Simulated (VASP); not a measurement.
A run of VASP 6.6.1 is set up as follows.

File INCAR:

```
  PREC = Accurate
  ENCUT = 500
  EDIFF = 1E-7
  ISMEAR = 0
  SIGMA = 0.1
  LREAL = False
  LASPH = True
  NELM = 120
  ALGO = Normal
  ISIF = 3
  LWAVE = False
  LCHARG = False
  GGA = PE
  IBRION = 2
  NSW = 90
  EDIFFG = -0.04
  GGA_COMPAT = False
  NELMIN = 4
```

The input KPOINTS:

```
Automatic mesh
0
Gamma
  6 6 2
```

File POSCAR:

```
YB
1.0
    3.3773422986      0.0000000000      0.0000000000
   -1.6886711493      2.9248642278      0.0000000000
    0.0000000000      0.0000000000      8.9845155958
Y B
2 2
Direct
    0.3333333333      0.6666666667      0.2500000000
    0.6666666667      0.3333333333      0.7500000000
    0.3333333333      0.6666666667      0.7500000000
    0.6666666667      0.3333333333      0.2500000000
```

Potentials or basis: VASP PAW PBE potentials, release 64 (Y_sv, B).

Launch:

```console
$ cat potpaw_PBE.64/Y_sv/POTCAR potpaw_PBE.64/B/POTCAR > POTCAR
$ mpirun -np 1 vasp_std > vasp.out
```

Task: Predict the relaxed volume.

Result: 22.48 Å³/atom.

Task: Predict the band gap on the k mesh.

Result: Zero (bands 14 and 15 overlap by 1.79 eV).

Final structure:
```
CELL_PARAMETERS angstrom
4.63460 0.00000 0.00000
-2.31730 4.01369 0.00000
0.00000 0.00000 4.83393
ATOMIC_POSITIONS crystal
Y 0.33333 0.66667 0.25000
Y 0.66667 0.33333 0.75000
B 0.33333 0.66667 0.75000
B 0.66667 0.33333 0.25000
```

Caveat: a cell axis changed by over 15 % at a fixed basis, so the end point is rough.

Timing: the PBE cell relaxation behind this (4 atoms in its input) needed 13 min of wall time on one MPI rank of Intel Xeon (Emerald Rapids). The host was shared with other jobs.
